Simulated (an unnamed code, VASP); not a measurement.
## One calculation of NaI, two programs

INCAR

```
SYSTEM = NaI
ALGO = Normal ; EDIFF = 1E-6
ENCUT = 500 ; GGA = PS
GGA_COMPAT = .False. ; ISIF = 2
ISMEAR = 0 ; LASPH = .True.
LCHARG = .False. ; LREAL = .False.
LWAVE = .False. ; NBANDS = 14
NELM = 120 ; PREC = Accurate
SIGMA = 0.1
```

KPOINTS

```
k-points
0
Gamma
  6 6 6
  0 0 0
```

POSCAR

```
NaI
1.0
    0.0000000000      3.2577572458      3.2577572458
    3.2577572458      0.0000000000      3.2577572458
    3.2577572458      3.2577572458      0.0000000000
Na I
1 1
Direct
    0.0000000000      0.0000000000      0.0000000000
    0.5000000000      0.5000000000      0.5000000000
```

Input for the unnamed code:

```yaml
crystal:
  lattice:
    - [0.0, 3.2577572458, 3.2577572458]
    - [3.2577572458, 0.0, 3.2577572458]
    - [3.2577572458, 3.2577572458, 0.0]
  atoms:
    - { symbol: Na, position: [0.0, 0.0, 0.0] }
    - { symbol: I, position: [0.5, 0.5, 0.5] }
basis:
  ecutwfc: 420
kpoints:
  mp_grid: { grid: [6, 6, 6] }
hamiltonian:
  xc: pbesol
scf:
  occupations: { method: gaussian, width: 0.1 }
output:
  forces: true
  stress: true
  eigenvalues: true
```

Alike in both runs: task single point; functional PBEsol; k mesh 6 × 6 × 6; occupations gaussian, width 0.1 eV; no spin polarisation.

|  | VASP | unnamed code |
| --- | --- | --- |
| version | VASP 6.6.1 | unnamed code |
| potentials or method | VASP PAW PBE potentials, release 64 (Na_pv, I) | scalar-relativistic, plane waves, PAW |
| plane-wave cutoff (eV) | 500 | 420 |
| valence electrons in the cell | 14 | 26 |

```tsv
	VASP	unnamed code	unnamed code less VASP
gap on the k mesh at the Fermi level (eV)	3.46	3.46	+0.004
least direct gap on the mesh (eV)	3.46	3.46	+0.004
pressure (GPa)	-0.8	-0.8	-0.02
```

VASP's potentials were made for PBE, not for PBEsol. The functional is the same, so the differences come from potentials, cutoffs and numerics. VASP's potentials hold 14 valence electrons a cell and the unnamed code's 26, so a difference there can come from the potentials and not from the codes.

Neither program's run includes spin-orbit coupling.
